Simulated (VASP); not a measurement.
A run of VASP 6.6.1 is set up as follows.

The input INCAR:

```
SYSTEM = SnO
PREC = Accurate ; ENCUT = 520
EDIFF = 1E-6 ; ISMEAR = 0
SIGMA = 0.05 ; LREAL = .FALSE.
LASPH = .TRUE. ; NELM = 120
ALGO = Normal ; ISIF = 2
LWAVE = .FALSE. ; LCHARG = .TRUE.
LDIPOL = .TRUE. ; IDIPOL = 3
DIPOL = 0.5 0.5 0.401 ; GGA = PE
IVDW = 12 ; LELF = .TRUE.
LVHAR = .TRUE. ; LVACPOTAV = .TRUE.
NBANDS = 50 ; GGA_COMPAT = .FALSE.
NELMDL = -8
```

The input KPOINTS:

```
regular mesh
0
G
  7 8 1
  0 0 0
```

File POSCAR:

```
SnO
1.0
    3.9358612983      0.0000000000      0.0000000000
    0.0000000000      3.3769312953      0.0000000000
    0.0000000000      0.0000000000     22.8281655400
Sn O
4 4
Direct
    0.1287870307      0.2500000000      0.3138264771
    0.6287870307      0.7500000000      0.1971249066
   -0.0378796360      0.0833333333      0.6057501868
    0.4621203640      0.5833333333      0.4890486163
    0.4312129693      0.7500000000      0.2846494643
   -0.0687870307      0.2500000000      0.2263019194
    0.2645463026      0.5833333333      0.5765731740
   -0.2354536974      0.0833333333      0.5182256291
```

Potentials or basis: VASP PAW PBE potentials, release 64 (Sn_d, O).

Run with:

```console
$ cat potpaw_PBE.64/Sn_d/POTCAR potpaw_PBE.64/O/POTCAR > POTCAR
$ mpirun -np 1 vasp_std > vasp.out
```

Task: What does it give for the band gap on the k mesh?

Result: 2.32 eV (least direct gap 2.55 eV).

Task: Predict the largest force.

Result: 0.178 eV/Å.

Task: Predict the dispersion energy per atom.

Result: -0.167 eV.

Forces in eV/Å, atoms in the order of the input:
```
Sn  -0.043 -0.012  0.172
Sn  -0.027 -0.002 -0.071
Sn  -0.030  0.002  0.067
Sn  -0.004  0.010 -0.165
O    0.022 -0.006  0.025
O    0.023  0.003 -0.021
O    0.023 -0.003  0.008
O    0.036  0.007 -0.014
```

Caveat: the cell differs from its parent crystal (layers slid over each other); spin-orbit coupling is left out, which moves the levels of the heavy elements.

The PBE+D3(BJ) single point behind this (8 atoms in its input) took 26 min of wall time on one MPI rank of Intel Xeon 8259CL. The host was shared, so the time is rough.
